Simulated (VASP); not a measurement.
Input of a VASP 6.6.1 run:

File INCAR:

```
SYSTEM = Zr2OsO6
PREC = Accurate
ENCUT = 700
EDIFF = 1E-6
ISMEAR = 0
SIGMA = 0.1
LREAL = .FALSE.
LASPH = .TRUE.
NELM = 200
ALGO = Normal
ISIF = 2
LWAVE = .FALSE.
LCHARG = .TRUE.
ISPIN = 2
MAGMOM = 0 0 1 0 0 0 0 0 0
LORBIT = 11
LMAXMIX = 4
GGA = PE
LELF = .TRUE.
LVHAR = .TRUE.
NBANDS = 52
GGA_COMPAT = .FALSE.
```

The input KPOINTS:

```
regular mesh
0
G
  4 4 4
  0 0 0
```

POSCAR

```
Zr2OsO6
1.0
    0.0000000000      3.8325602000      3.8325602000
    3.8325602000      0.0000000000      3.8325602000
    3.8325602000      3.8325602000      0.0000000000
Zr Os O
2 1 6
Direct
    0.2500000000      0.2500000000      0.2500000000
    0.7500000000      0.7500000000      0.7500000000
    0.0000000000      0.0000000000      0.0000000000
    0.7500000000      0.2500000000      0.2500000000
    0.2500000000      0.7500000000      0.7500000000
    0.2500000000      0.7500000000      0.2500000000
    0.7500000000      0.2500000000      0.7500000000
    0.2500000000      0.2500000000      0.7500000000
    0.7500000000      0.7500000000      0.2500000000
```

Potentials or basis: VASP PAW PBE potentials, release 64 (Zr_sv, Os_sv_GW, O).

Launch:

```console
$ cat potpaw_PBE.64/Zr_sv/POTCAR potpaw_PBE.64/Os_sv_GW/POTCAR potpaw_PBE.64/O/POTCAR > POTCAR
$ mpirun -np 1 vasp_std > vasp.out
```

Q: What does it give for the site moments?

A: Zr +0.01; Os +0.15; O +0.01 μB.

Q: Predict the net moment.

A: 0.24 μB per cell.

Q: Estimate the pressure.

A: -16.2 GPa.

Caveat: the cell differs from its parent crystal (atoms taken out); the cell stands under tension.

The PBE single point behind this (9 atoms in its input) needed 3.7 min on one MPI rank of Intel Xeon Platinum 8375C (Ice Lake). The host was shared with other jobs, which can slow a run.
